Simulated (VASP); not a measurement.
# SiO2 (C2/c) in VASP: single point with LDA

Aim: the single point of SiO2 with LDA.

Program: VASP 6.6.1. These are calculated values, not measurements. Logs are shortened: lines on timing, memory, paths and dates and some standing lists are left out, and cuts for length are marked.

**1. The cell of the first run**

The structure is monoclinic, space group C2/c (No. 15). Conventional cell: a = 10.715 Å, b = 8.785 Å, c = 5.177 Å, α = 90.00°, β = 116.34°, γ = 90.00°. Within 2.1 Å of Si (site symmetry 1) lie 4 O at 1.59 to 1.61 Å. Within 2.1 Å of O (site symmetry 2) lie 2 Si at 1.61 Å. Within 2.1 Å of O (site symmetry 1) lie 2 Si at 1.61 Å. O (site symmetry -1) has 2 Si at 1.59 Å within 2.1 Å.

**2. Single point, LDA**

INCAR reads:

```
PREC = Accurate ; ENCUT = 520
EDIFF = 1E-6 ; ISMEAR = 0
SIGMA = 0.02 ; LREAL = False
LASPH = True ; NELM = 60
ALGO = Normal ; ISIF = 2
LWAVE = False ; LCHARG = False
GGA = CA ; NBANDS = 44
```

KPOINTS reads:

```
regular mesh
0
Gamma
  6 6 6
```

POSCAR reads:

```
SiO2
1.0
   -2.4841945513      4.7467857950      4.3923258350
    2.4841945513     -4.7467857950      4.3923258350
    2.6911644143      4.8628794709     -4.3923258350
Si O
4 8
Direct
    0.9329213490      0.8700532925      0.1104042781
    0.7403509856      0.1774829291      0.6104042781
    0.0670786510      0.1299467075      0.8895957219
    0.2596490144      0.8225170709      0.3895957219
    0.1359465134      0.8859465134      0.2500000000
    0.8640534866      0.1140534866      0.7500000000
    0.7767594244      0.5290613861      0.8466324387
    0.1824289474     -0.0698730143      0.6533675613
    0.2232405756      0.4709386139      0.1533675613
    0.8175710526      0.0698730143      0.3466324387
    0.0000000000      0.0000000000      0.0000000000
    0.5000000000      0.0000000000      0.5000000000
```

Potentials or basis: VASP PAW LDA potentials, release 64 (Si, O).

The run is started by

```console
> cat potpaw_LDA.64/Si/POTCAR potpaw_LDA.64/O/POTCAR > POTCAR
> mpirun -np 1 vasp_std > vasp.out
```

OUTCAR:

```text
PREC = Accurate
   ENCUT = 520
   EDIFF = 1E-6
   ISMEAR = 0
   LREAL = False
   LASPH = True
   NELM = 60
   ISIF = 2
   GGA = CA

 ion  position               nearest neighbor table
   1  0.933  0.870  0.110-  11 1.59  10 1.61   7 1.61   5 1.61   2 3.09   2 3.09   4 3.14
   2  0.740  0.177  0.610-  12 1.59   7 1.61  10 1.61   6 1.61   1 3.09   1 3.09   3 3.14
   3  0.067  0.130  0.890-  11 1.59   8 1.61   9 1.61   6 1.61   4 3.09   4 3.09   2 3.14
   4  0.260  0.823  0.390-  12 1.59   9 1.61   8 1.61   5 1.61   3 3.09   3 3.09   1 3.14
   5  0.136  0.886  0.250-   4 1.61   1 1.61
   6  0.864  0.114  0.750-   2 1.61   3 1.61
   7  0.777  0.529  0.847-   2 1.61   1 1.61
   8  0.182  0.930  0.653-   3 1.61   4 1.61
   9  0.223  0.471  0.153-   4 1.61   3 1.61
  10  0.818  0.070  0.347-   1 1.61   2 1.61
  11  0.000  0.000  0.000-   1 1.59   3 1.59
  12  0.500  0.000  0.500-   2 1.59   4 1.59

  LATTYP: Found a base centered monoclinic cell.
 ALAT       =    10.7150731126
 B/A-ratio  =     0.8198405720
 C/A-ratio  =     0.4831195135
 COS(beta)  =    -0.4436958301

  Lattice vectors:

 A1 = (  -2.4841945513,   4.7467857950,  -4.3923258350)
 A2 = (  -2.4841945513,   4.7467857950,   4.3923258350)
 A3 = (   5.1753589656,   0.1160936759,   0.0000000000)

Analysis of symmetry for initial positions (statically):
=====================================================================
 Subroutine PRICEL returns:
 Original cell was already a primitive cell.

 Routine SETGRP: Setting up the symmetry group for a
 base centered monoclinic supercell.

 Subroutine GETGRP returns: Found  4 space group operations
 (whereof  2 operations were pure point group operations)
 out of a pool of  4 trial point group operations.

The static configuration has the point symmetry S_2 .
 The point group associated with its full space group is C_2h.

Analysis of symmetry for dynamics (positions and initial velocities):
=====================================================================
 Subroutine PRICEL returns:
 Original cell was already a primitive cell.

 Routine SETGRP: Setting up the symmetry group for a
 base centered monoclinic supercell.

 Subroutine GETGRP returns: Found  4 space group operations
 (whereof  2 operations were pure point group operations)
 out of a pool of  4 trial point group operations.

The dynamic configuration has the point symmetry S_2 .
 The point group associated with its full space group is C_2h.

 Subroutine INISYM returns: Found  4 space group operations
 (whereof  2 operations are pure point group operations),
 and found     1 'primitive' translations

----------------------------------------------------------------------------------------

                                     Primitive cell

  volume of cell :     218.3401

  direct lattice vectors                    reciprocal lattice vectors
    -2.484194551  4.746785795  4.392325835    -0.002335445  0.104112197  0.113834906
     2.484194551 -4.746785795  4.392325835     0.193316710 -0.004163593  0.113834906
     2.691164414  4.862879471 -4.392325835     0.190981264  0.099948605  0.000000000

  length of vectors
     6.927894644  6.927894644  7.083959973     0.154282824  0.224381531  0.215554093

  position of ions in fractional coordinates (direct lattice)
     0.932921349  0.870053293  0.110404278
     0.740350986  0.177482929  0.610404278
     0.067078651  0.129946707  0.889595722
     0.259649014  0.822517071  0.389595722
     0.135946513  0.885946513  0.250000000
     0.864053487  0.114053487  0.750000000
     0.776759424  0.529061386  0.846632439
     0.182428947  0.930126986  0.653367561
     0.223240576  0.470938614  0.153367561
     0.817571053  0.069873014  0.346632439
     0.000000000  0.000000000  0.000000000
     0.500000000  0.000000000  0.500000000

  ion indices of the primitive-cell ions
   primitive index   ion index
                 1           1
                 2           2
                 3           3
                 4           4
                 5           5
                 6           6
                 7           7
                 8           8
                 9           9
                10          10
                11          11
                12          12

----------------------------------------------------------------------------------------

 KPOINTS: regular mesh

Automatic generation of k-mesh.
 Grid dimensions read from file:
 generate k-points for:    6    6    6

 Generating k-lattice:

  Cartesian coordinates                     Fractional coordinates (reciprocal lattice)
    -0.000389241  0.017352033  0.018972484     0.166666667  0.000000000 -0.000000000
     0.032219452 -0.000693932  0.018972484     0.000000000  0.166666667  0.000000000
     0.031830211  0.016658101  0.000000000     0.000000000  0.000000000  0.166666667

  Length of vectors
     0.025713804  0.037396922  0.035925682

  Shift w.r.t. Gamma in fractional coordinates (k-lattice)
     0.000000000  0.000000000  0.000000000

 Subroutine IBZKPT returns following result:
 ===========================================

 Found     68 irreducible k-points:

 Following reciprocal coordinates:
            Coordinates               Weight
  0.000000  0.000000  0.000000      1.000000
  0.166667  0.000000  0.000000      4.000000
  0.333333  0.000000 -0.000000      4.000000
  0.500000  0.000000  0.000000      2.000000
  0.000000  0.166667 -0.000000      4.000000
  0.166667  0.166667  0.000000      4.000000
[... 16 lines left out ...]
  0.333333  0.000000  0.166667      4.000000
  0.500000  0.000000  0.166667      4.000000
 [... further k-points ...]
   k-points           NKPTS =     68   k-points in BZ     NKDIM =     68   number of bands    NBANDS=     44
   number of dos      NEDOS =    301   number of ions     NIONS =     12
   total plane-waves  NPLWV = 157464
   dimension x,y,z NGX =    54 NGY =   54 NGZ =   54
   dimension x,y,z NGXF=   108 NGYF=  108 NGZF=  108
   ions per type =               4   8
   NGX,Y,Z   is equivalent  to a cutoff of  12.96, 12.96, 12.67 a.u.
   NGXF,Y,Z  is equivalent  to a cutoff of  25.92, 25.92, 25.35 a.u.
 SYSTEM =  unknown system
   PREC   = accura    normal or accurate (medium, high low for compatibility)
   ISTART =      0    job   : 0-new  1-cont  2-samecut
   ICHARG =      2    charge: 1-file 2-atom 10-const
   ISPIN  =      1    spin polarized calculation?
   LNONCOLLINEAR =      F non collinear calculations
   LSORBIT =      F    spin-orbit coupling
   LASPH  =      T    aspherical Exc in radial PAW
   ENCUT  =  520.0 eV  38.22 Ry    6.18 a.u.  12.88 12.88 13.17*2*pi/ulx,y,z
   NELM   =     60;   NELMIN=  2; NELMDL= -5     # of ELM steps
   EDIFF  = 0.1E-05   stopping-criterion for ELM
   LREAL  =      F    real-space projection
   EDIFFG = 0.1E-04   stopping-criterion for IOM
   NSW    =      0    number of steps for IOM
   IBRION =     -1    ionic relax: 0-MD 1-quasi-New 2-CG
   NFREE  =      0    steps in history (QN), initial steepest desc. (CG)
   ISIF   =      2    stress and relaxation
   ISYM   =      2    0-nonsym 1-usesym 2-fastsym
   POTIM  = 0.5000    time-step for ionic-motion
   TEBEG  =    0.0;   TEEND  =   0.0 temperature during run
   PSTRESS=    0.0 pullay stress
   NELECT =      64.0000    total number of electrons
   NUPDOWN=      -1.0000    fix difference up-down
   EMIN   =  10.00;   EMAX   =-10.00  energy-range for DOS
   EFERMI =   0.00;   METHOD = LEGACY
   ISMEAR =     0;   SIGMA  =   0.02  broadening in eV -4-tet -1-fermi 0-gaus
   EFERMI_NEDOS =   21; number of points for ismear=-14 and -15
   IALGO  =     38    algorithm
   IMIX   =      4    mixing-type and parameters
     AMIX     =   0.40;   BMIX     =  1.00
     AMIX_MAG =   1.60;   BMIX_MAG =  1.00
  volume/ion in A,a.u.               =      18.20       122.79
  Fermi-wavevector in a.u.,A,eV,Ry     =   1.087486  2.055051 16.090602  1.182626
  Thomas-Fermi vector in A             =   2.223646
   LORBIT       =      0    0 simple, 1 ext, 2 COOP (PROOUT), +10 PAW based schemes
   GGA     = CA    functional components
   LHFCALC =     F    Hartree Fock is set to
   AEXX    =    0.0000 exact exchange contribution
   IVDW    =     0    specifies the selected vdW correction
   LEPSILON=     F    determine dielectric tensor
   LRPA    =     F    only Hartree local field effects (RPA)
 non-spin polarized calculation
 Gauss-broadening in eV      SIGMA  =   0.02
  energy-cutoff  :      520.00
  volume of cell :      218.34
 maximum number of plane-waves:      5906
 NGX is ok and might be reduce to    54
   NGX = 25   NGY = 25   NGZ = 27

 number of electron      64.0000006 magnetization

 Free energy of the ion-electron system (eV)
  ---------------------------------------------------
  ext. energy  EPLUGINS =         0.00000000
  ---------------------------------------------------
  free energy    TOTEN  =      -103.61320893 eV

  energy without entropy =     -103.61320893  energy(sigma->0) =     -103.61320893

 E-fermi :  -1.5769     XC(G=0):  -7.4936

 val. band max:       -1.7194936324   @ k =   0.0000   0.0000   0.0000
 cond. band min:       3.8015408596   @ k =   0.0000   0.0000   0.0000
 fundamental gap:      5.5210344920
 Fermi energy:        -1.5768504326

 k-point     1 :       0.0000    0.0000    0.0000
  band No.  band energies     occupation
      1     -20.9755      2.00000
      2     -20.0327      2.00000
      3     -19.5126      2.00000
      4     -19.4629      2.00000
      5     -18.8789      2.00000
      6     -18.8251      2.00000
[... 36 lines left out ...]
     43       8.7938      0.00000
     44       9.0174      0.00000
[... 1040 lines left out ...]
      4     -19.2174      2.00000
      5     -18.8442      2.00000
      6     -18.8322      2.00000
[... 36 lines left out ...]
     43       8.7948      0.00000
     44       9.0183      0.00000

 [... further k-points ...]

------------------------ aborting loop because EDIFF is reached ----------------------------------------

  FORCE on cell =-STRESS in cart. coord.  units (eV):
  Direction    XX          YY          ZZ          XY          YZ          ZX
  --------------------------------------------------------------------------------------
  -------------------------------------------------------------------------------------
  Total        0.6001695      0.3582700      0.1525391      0.1174408      0.0000000      0.0000000
  in kB        4.4040382      2.6289821      1.1193302      0.8617793      0.0000000      0.0000000
  external PRESSURE =       2.7174501 kB  Pullay stress =       0.0000000 kB

 VOLUME and BASIS-vectors are now :
 -----------------------------------------------------------------------------
  energy-cutoff  :      520.00
  volume of cell :      218.34
      direct lattice vectors                 reciprocal lattice vectors
    -2.484194551  4.746785795  4.392325835    -0.002335445  0.104112197  0.113834906
     2.484194551 -4.746785795  4.392325835     0.193316710 -0.004163593  0.113834906
     2.691164414  4.862879471 -4.392325835     0.190981264  0.099948605  0.000000000

 POSITION                                       TOTAL-FORCE (eV/Angst)
 -----------------------------------------------------------------------------------
      0.14094      0.83530      7.43432         0.006950     -0.043465      0.034176
      0.24442      5.64014      1.35033         0.006950     -0.043465     -0.034176
      2.55022      4.02758     -3.04199        -0.006950      0.043465     -0.034176
      2.44674     -0.77726      3.04199        -0.006950      0.043465      0.034176
      2.53594     -2.34437      3.39041         0.000000      0.000000      0.005303
      0.15523      7.20725      1.00192         0.000000      0.000000     -0.005303
      1.66310      5.29284      2.01690         0.008506     -0.008452     -0.006738
      3.61575     -0.37191      2.01690        -0.008506      0.008452     -0.006738
      1.02807     -0.42996      2.37542        -0.008506      0.008452      0.006738
     -0.92458      5.23479      2.37542         0.008506     -0.008452      0.006738
      0.00000      0.00000      0.00000         0.000000      0.000000     -0.000000
      0.10348      4.80483      0.00000         0.000000      0.000000     -0.000000
 -----------------------------------------------------------------------------------
    total drift:                                0.000000      0.000000     -0.000000

  FREE ENERGIE OF THE ION-ELECTRON SYSTEM (eV)
  ---------------------------------------------------
  free  energy   TOTEN  =      -103.6132089324 eV

  energy  without entropy=     -103.6132089324  energy(sigma->0) =     -103.61320893
```

Wall time 15 min (1 thread of Intel Xeon Platinum 8259CL at 2.50GHz (Skylake/Cascade Lake), shared host); peak memory 0.6 GiB.

What came out:

```
Free energy            : -103.6132 eV
Pressure               : 0.3 GPa
Largest force          : 0.056 eV/Å
Band gap on the k mesh : 5.52 eV, direct
```

Forces on the atoms (eV/Å):
```
Si   0.007 -0.043  0.034
Si   0.007 -0.043 -0.034
Si  -0.007  0.043 -0.034
Si  -0.007  0.043  0.034
O    0.000  0.000  0.005
O    0.000  0.000 -0.005
O    0.009 -0.008 -0.007
O   -0.009  0.008 -0.007
O   -0.009  0.008  0.007
O    0.009 -0.008  0.007
O    0.000  0.000  0.000
O    0.000  0.000  0.000
```

A k mesh can miss the band edges. Expect the measured gap to be larger: semilocal functionals such as LDA lack the derivative discontinuity.
